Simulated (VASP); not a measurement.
Here is a VASP 6.6.1 calculation.

File POSCAR:

```
SiC
1.0
    4.3480000000      0.0000000000      0.0000000000
    0.0000000000      2.1740000000     -2.1740000000
    0.0000000000      9.7039805153      9.7039805153
Si C
6 6
Direct
    0.0000000000      0.0000000000      0.6160761855
    0.5000000000      0.5000000000      0.0559967427
    0.0000000000      0.0000000000      0.1680126313
    0.5000000000      0.5000000000      0.2800285198
    0.0000000000      0.0000000000      0.3920444084
    0.5000000000      0.5000000000      0.5040602969
    0.7500000000      0.0000000000      0.2800285198
    0.2500000000      0.5000000000      0.3920444084
    0.7500000000      0.0000000000      0.5040602969
    0.2500000000      0.5000000000      0.6160761855
    0.7500000000      0.0000000000      0.0559967427
    0.2500000000      0.5000000000      0.1680126313
```

INCAR.step1

```
SYSTEM = SiC
PREC     = Accurate       ! precision mode
ENCUT    = 520            ! plane-wave cutoff, eV
ISMEAR   = 0              ! smearing method
SIGMA    = 0.05           ! smearing width, eV
LREAL    = .FALSE.        ! projectors in reciprocal space
LASPH    = .TRUE.         ! aspherical terms in the spheres
NELM     = 60             ! most SCF steps
NBANDS   = 36             ! bands
GGA      = PE             ! functional
ALGO     = Normal         ! electronic algorithm
EDIFF    = 1E-4           ! SCF threshold, eV
LWAVE    = .TRUE.         ! write WAVECAR
LCHARG   = .FALSE.        ! write CHGCAR
```

File INCAR.step2:

```
SYSTEM = SiC
PREC     = Accurate       ! precision mode
ENCUT    = 520            ! plane-wave cutoff, eV
EDIFF    = 1E-6           ! SCF threshold, eV
ISMEAR   = 0              ! smearing method
SIGMA    = 0.05           ! smearing width, eV
LREAL    = .FALSE.        ! projectors in reciprocal space
LASPH    = .TRUE.         ! aspherical terms in the spheres
NELM     = 60             ! most SCF steps
ALGO     = Normal         ! electronic algorithm
ISIF     = 2              ! what is computed and relaxed
LWAVE    = .FALSE.        ! write WAVECAR
LCHARG   = .FALSE.        ! write CHGCAR
METAGGA  = R2SCAN         ! meta-GGA
LMIXTAU  = .TRUE.       
NBANDS   = 36             ! bands
ISTART   = 1
```

File KPOINTS:

```
regular mesh
0
G
  6 9 3
  0 0 0
```

Potentials or basis: VASP PAW PBE potentials, release 64 (Si, C).

Run with:

```sh
$ cat potpaw_PBE.64/Si/POTCAR potpaw_PBE.64/C/POTCAR > POTCAR
$ cp INCAR.step1 INCAR
$ mpirun -np 1 vasp_std > vasp.out
$ cp INCAR.step2 INCAR
$ mpirun -np 1 vasp_std > vasp.out
```

(1) Estimate the pressure.

(2) Estimate the band gap on the k mesh.

(3) Predict the largest force.

## Answers

(1) -3.7 GPa.

(2) 0.48 eV (least direct gap 0.61 eV).

(3) 3.720 eV/Å.

Caveat: the cell differs from its parent crystal (the distance across one plane changed); the cell stands under tension; semilocal functionals underestimate gaps, and a narrow one can read as zero; the PAW data sets were made with another functional, which shifts forces and pressure a little.

Run time: the r2SCAN single point behind this (12 atoms in its input) took 9.1 min of wall time on one MPI rank of AMD EPYC 9R45 (Zen 5). The host was shared with other jobs.
